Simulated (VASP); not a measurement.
Crystal: CoO.

```
Co O
1.0
     1.50547    0.86918    2.43993
    -1.50547    0.86918    2.43993
     0.00000   -1.73837    2.43993
Co O
1 1
Direct
  0.00000 0.00000 0.00000
  0.50000 0.50000 0.50000
```

```yaml
Program: VASP 6.6.1
Task: relaxation of cell and atoms
Functional: PBE
Potentials_or_basis: VASP PAW PBE potentials, release 64 (Co, O)
Cutoff: 600 eV
k_mesh: 18 × 18 × 18
Occupations: gaussian, width 0.1 eV
Spin: no spin polarisation
```

At the start: pressure -18.7 GPa; volume 9.58 Å³/atom.

**Question.** How do energy, volume and symmetry change on relaxing?

**Answer.** Over 8 steps the energy falls by 61.9 meV/atom and the volume is 8.62 Å³/atom (-10.0 %); space group Fm-3m (No. 225, to 0.1 Å) before and after.

The path:
```
step  energy change (eV)  largest force (eV/Å)  pressure (GPa)  volume (Å³)
   1              0.0000                0.0000          -18.66        19.16
   2             -0.0770                0.0000           15.71        16.23
   3             -0.1236                0.0000           -0.10        17.24
   4             -0.1236                0.0000            0.40        17.21
   5             -0.1236                0.0000           -0.28        17.26
   6             -0.1236                0.0000           -0.12        17.24
   7             -0.1237                0.0000           -0.08        17.24
   8             -0.1237                0.0000            0.02        17.23
```

Final structure:
```yaml
crystal:
  lattice:
    - [1.44979, 0.83703, 2.36702]
    - [-1.44979, 0.83703, 2.36702]
    - [0.00000, -1.67407, 2.36702]
  atoms:
    - { symbol: Co, position: [0.00000, 0.00000, 0.00000] }
    - { symbol: O, position: [0.50000, 0.50000, 0.50000] }
```

Caveat: an odd number of electrons without spin polarisation forces a metal; a magnetic or distorted state may lie lower; the run has no spin polarisation.

Run time: the PBE cell relaxation behind this (2 atoms in its input) took 14 min (wall time) on one MPI rank of virtual AMD Turin. The command was `mpirun -np 1 vasp_std > vasp.out`. The host was shared with other jobs.
